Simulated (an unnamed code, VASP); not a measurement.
**One calculation of MgGeSb2, two programs**

```xyz
4
Lattice="2.2131 1.2777 7.2936 -2.2131 1.2777 7.2936 0.0000 -2.5555 7.2936" Properties=species:S:1:pos:R:3 pbc="T T T"
Mg    2.2131    1.2777    7.4074
Ge    0.0000    0.0000   10.8070
Sb    0.0000    0.0000    8.2319
Sb    0.0000    0.0000   19.1389
```

Alike in both runs: task single point; functional PBE; k mesh 6 × 6 × 6; occupations fermi-dirac, width 0.02 eV; no spin polarisation.

```csv
,VASP,unnamed code
version,VASP 6.6.1,unnamed code
potentials or method,"VASP PAW PBE potentials, release 64 (Mg, Ge_d, Sb)","plane waves, PAW"
plane-wave cutoff (eV),600,420
valence electrons in the cell,26,54
```

The unnamed code gave:

```
pressure (GPa)                                                : 2.6
traceless stress, the component that is largest in VASP (GPa) : 0.18
rms of the force components (eV/Å)                            : 0.061
```

Task: Which values does VASP return?

Result: Pressure (GPa): 2.7; traceless stress, the component that is largest in VASP (GPa): 0.19; rms of the force components (eV/Å): 0.070.

Atom by atom the forces differ by 0.010 eV/Å (rms over components). VASP's potentials hold 26 valence electrons a cell and the unnamed code's 54, so a difference there can come from the potentials and not from the codes.

Neither program's run includes spin-orbit coupling.

Run times:

- unnamed code: 6.4 s of wall time on 2 threads of an Arm Neoverse V1, started by `dft run input.yaml --threads 2 --pin off --max-ram 2764MiB --backend cpu --events-out ev --progress --plain --runs-dir out`.

Each time is that of a single run on a host shared with other jobs, which can slow it. A time includes anything else that the run computed. The unnamed code was a development build. These times show the scale of the cost.
